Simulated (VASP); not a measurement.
# P: single point with PBE

Crystal: P.

```
CELL_PARAMETERS angstrom
1.66016 -5.61509 0.00000
1.66016 5.61509 0.00000
0.00000 0.00000 4.54419
ATOMIC_POSITIONS crystal
P 0.09447 0.90553 0.91416
P 0.59447 0.40553 0.58584
P 0.90553 0.09447 0.08584
P 0.40553 0.59447 0.41416
```

```yaml
Program: VASP 6.6.1
Task: single point
Functional: PBE
Potentials_or_basis: VASP PAW PBE potentials, release 64 (P)
Cutoff: 520 eV
k_mesh: 9 × 9 × 7
Occupations: fermi-dirac, width 0.05 eV
Spin: no spin polarisation
Dipole_correction: no
Further_INCAR_settings: ALGO = Normal; EDIFF = 1e-06; NBANDS = 18
```

```yaml
Pressure: -0.4 GPa
Largest_force: 0.055 eV/Å
Band_gap_on_the_k_mesh: 0.24 eV
```

Forces on the atoms (eV/Å):
```
P    0.000  0.019 -0.052
P    0.000  0.019  0.052
P    0.000 -0.019  0.052
P    0.000 -0.019 -0.052
```

Stress tensor (GPa, compression positive):
```
-0.71  0.00  0.00
 0.00 -0.10  0.00
 0.00  0.00 -0.32
```

Levels at points of the mesh, in eV from the valence-band top:
| k point | band 6 | band 7 | band 8 | band 9 | band 10 | band 11 | band 12 | band 13 | band 14 | band 15 |
| --- | --- | --- | --- | --- | --- | --- | --- | --- | --- | --- |
| (0.00, 0.00, 0.00) | -4.72 | -3.80 | -2.58 | -2.28 | -0.98 | 0.81 | 1.22 | 2.09 | 2.91 | 5.42 |

Run time: 5.1 min on 1 thread of Intel Xeon 8259CL, with other jobs on the host, peak memory 0.32 GiB.

A k mesh can miss the band edges.
